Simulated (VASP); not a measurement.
# CoSn (P6/mmm) in VASP: notebook, part 2 of 2

VASP 6.6.1.

## (3) Relaxation of shape and atoms at fixed volume, PBEsol (17.38 Å³/atom)

Input file INCAR:

```
ALGO     = Fast           # electronic algorithm
EDIFF    = 1E-6           # SCF threshold, eV
EDIFFG   = -0.01          # ionic threshold
ENCUT    = 600            # plane-wave cutoff, eV
GGA      = PS             # functional
IBRION   = 2              # ionic algorithm
ISIF     = 4              # what is computed and relaxed
ISMEAR   = 0              # smearing method
LASPH    = T              # aspherical terms in the spheres
LCHARG   = F              # write CHGCAR
LREAL    = F              # projectors in reciprocal space
LWAVE    = F              # write WAVECAR
NELM     = 60             # most SCF steps
NSW      = 50             # ionic steps
PREC     = Accurate       # precision mode
SIGMA    = 0.1            # smearing width, eV
```

Input file KPOINTS:

```
k-points
0
Gamma
  12 12 8
```

Input file POSCAR:

```
CoSn
1.0
    5.3220891792      0.0000000000      0.0000000000
   -2.6610445896      4.6090644304      0.0000000000
    0.0000000000      0.0000000000      4.2502273858
Co Sn
3 3
Direct
    0.0000000000      0.5000000000      0.0000000000
    0.5000000000      0.5000000000      0.0000000000
    0.5000000000      0.0000000000      0.0000000000
    0.6666666667      0.3333333333      0.5000000000
    0.3333333333      0.6666666667      0.5000000000
    0.0000000000      0.0000000000      0.0000000000
```

Potentials or basis: VASP PAW PBE potentials, release 64 (Co, Sn_d).

Started as:

```sh
> cat potpaw_PBE.64/Co/POTCAR potpaw_PBE.64/Sn_d/POTCAR > POTCAR
> mpirun -np 1 vasp_std > vasp.out
```

OUTCAR:

```text
EDIFF = 1E-6
   EDIFFG = -0.01
   ENCUT = 600
   GGA = PS
   IBRION = 2
   ISIF = 4
   ISMEAR = 0
   LASPH = T
   LREAL = F
   NELM = 60
   NSW = 50
   PREC = Accurate

 ion  position               nearest neighbor table
   1  0.000  0.500  0.000-   4 2.62   5 2.62   4 2.62   5 2.62   2 2.66   2 2.66   6 2.66   6 2.66
                             3 2.66   3 2.66
   2  0.500  0.500  0.000-   4 2.62   5 2.62   4 2.62   5 2.62   1 2.66   1 2.66   6 2.66   3 2.66
                             3 2.66   6 2.66
   3  0.500  0.000  0.000-   4 2.62   5 2.62   4 2.62   5 2.62   6 2.66   6 2.66   1 2.66   2 2.66
                             2 2.66   1 2.66
   4  0.667  0.333  0.500-   1 2.62   1 2.62   3 2.62   3 2.62   2 2.62   2 2.62   5 3.07   5 3.07
                             5 3.07   6 3.74   6 3.74   6 3.74   6 3.74   6 3.74   6 3.74
   5  0.333  0.667  0.500-   1 2.62   1 2.62   3 2.62   3 2.62   2 2.62   2 2.62   4 3.07   4 3.07
                             4 3.07   6 3.74   6 3.74   6 3.74   6 3.74   6 3.74   6 3.74
   6  0.000  0.000  0.000-   3 2.66   3 2.66   1 2.66   1 2.66   2 2.66   2 2.66   5 3.74   4 3.74
                             5 3.74   4 3.74   4 3.74   5 3.74   5 3.74   4 3.74   5 3.74   5 3.74

  LATTYP: Found a hexagonal cell.
 ALAT       =     5.3220891792
 C/A-ratio  =     0.7986013091

  Lattice vectors:

[... 192 lines left out ...]
 cond. band min:       9.4082415681   @ k =   0.2500   0.0000   0.0000
 fundamental gap:      0.0489271368
 Fermi energy:         9.3780044722

 k-point     1 :       0.0000    0.0000    0.0000
  band No.  band energies     occupation
      1     -11.9930      2.00000
      2     -11.8828      2.00000
      3     -11.8828      2.00000
      4     -11.8510      2.00000
      5     -11.8510      2.00000
      6     -11.7541      2.00000
[... 1045 lines left out ...]
     40      12.7739      0.00000
     41      13.4949      0.00000

 [... further k-points ...]
[... 5 lines left out ...]
  --------------------------------------------------------------------------------------
  -------------------------------------------------------------------------------------
  Total       -4.7792353     -4.7792353     -4.8421646      0.0000000      0.0000000     -0.0000000
  in kB      -73.4449437    -73.4449437    -74.4120106      0.0000000      0.0000000     -0.0000000
  external PRESSURE =     -73.7672994 kB  Pullay stress =       0.0000000 kB

 VOLUME and BASIS-vectors are now :
 -----------------------------------------------------------------------------
  energy-cutoff  :      600.00
  volume of cell :      104.26
      direct lattice vectors                 reciprocal lattice vectors
     5.322089179  0.000000000  0.000000000     0.187896137  0.108481886  0.000000000
    -2.661044590  4.609064430  0.000000000     0.000000000  0.216963771  0.000000000
     0.000000000  0.000000000  4.250227386     0.000000000  0.000000000  0.235281529

 POSITION                                       TOTAL-FORCE (eV/Angst)
 -----------------------------------------------------------------------------------
     -1.33052      2.30453      0.00000        -0.000000      0.000000      0.000000
      1.33052      2.30453      0.00000        -0.000000      0.000000      0.000000
      2.66104      0.00000      0.00000         0.000000      0.000000      0.000000
      2.66104      1.53635      2.12511        -0.000000      0.000000      0.000000
     -0.00000      3.07271      2.12511        -0.000000      0.000000      0.000000
      0.00000      0.00000      0.00000        -0.000000      0.000000      0.000000
 -----------------------------------------------------------------------------------
    total drift:                               -0.000000      0.000000      0.000000

  FREE ENERGIE OF THE ION-ELECTRON SYSTEM (eV)
  ---------------------------------------------------
  free  energy   TOTEN  =       -36.8377306549 eV

  energy  without entropy=      -36.8243610334  energy(sigma->0) =      -36.83104584

 reached required accuracy - stopping structural energy minimisation
```

OSZICAR:

```text
N       E                     dE             d eps       ncg     rms          rms(c)
DAV:   1     0.716302970876E+03    0.71630E+03   -0.34906E+04  7830   0.288E+03
DAV:   2     0.704432267315E+02   -0.64586E+03   -0.63247E+03  7790   0.680E+02
DAV:   3    -0.342752250871E+02   -0.10472E+03   -0.10224E+03  7983   0.247E+02
DAV:   4    -0.397958235040E+02   -0.55206E+01   -0.54583E+01  9288   0.614E+01
DAV:   5    -0.399776967413E+02   -0.18187E+00   -0.18167E+00 10560   0.103E+01    0.157E+01
RMM:   6    -0.425107862764E+02   -0.25331E+01   -0.48803E+01  7807   0.496E+01    0.183E+01
RMM:   7    -0.371287085911E+02    0.53821E+01   -0.14858E+01  7941   0.313E+01    0.377E+00
RMM:   8    -0.368431855862E+02    0.28552E+00   -0.10599E+00  8197   0.529E+00    0.133E+00
RMM:   9    -0.368339213251E+02    0.92643E-02   -0.23758E-01 10032   0.317E+00    0.290E-01
RMM:  10    -0.368370895792E+02   -0.31683E-02   -0.49438E-02 10771   0.119E+00    0.171E-01
RMM:  11    -0.368376087462E+02   -0.51917E-03   -0.80252E-03 11719   0.489E-01    0.794E-02
RMM:  12    -0.368376993972E+02   -0.90651E-04   -0.16146E-03 12030   0.211E-01    0.321E-02
RMM:  13    -0.368377203741E+02   -0.20977E-04   -0.35545E-04 12576   0.971E-02    0.224E-02
RMM:  14    -0.368377283920E+02   -0.80178E-05   -0.94101E-05 11935   0.433E-02    0.663E-03
RMM:  15    -0.368377299427E+02   -0.15508E-05   -0.18796E-05  8505   0.269E-02    0.414E-03
RMM:  16    -0.368377306549E+02   -0.71218E-06   -0.91821E-06  6229   0.166E-02
   1 F= -.36837731E+02 E0= -.36831046E+02  d E =-.368377E+02
```

It took 15 min on 1 thread of Oxide Virtual Turin-like, shared host; peak memory 0.52 GiB.

Results:

```yaml
Free_energy: -36.8377 eV
Pressure_after_relaxing: -7.4 GPa
Band_gap_on_the_k_mesh: zero (an odd number of electrons rules out a gap without spin polarisation)
```

Final structure:
```
Co Sn
1.0
     5.32209    0.00000    0.00000
    -2.66104    4.60906    0.00000
     0.00000    0.00000    4.25023
Co Sn
3 3
Direct
  0.00000 0.50000 0.00000
  0.50000 0.50000 0.00000
  0.50000 0.00000 0.00000
  0.66667 0.33333 0.50000
  0.33333 0.66667 0.50000
  0.00000 0.00000 0.00000
```

Caveat: the relaxation stopped at its first step, so nothing moved; the PAW data sets were made with another functional, which shifts forces and pressure a little; spin-orbit coupling is left out, which moves the levels of the heavy elements; the run has no spin polarisation. Spin polarisation is off, so any magnetic state and its effect on volume and gap are missing.
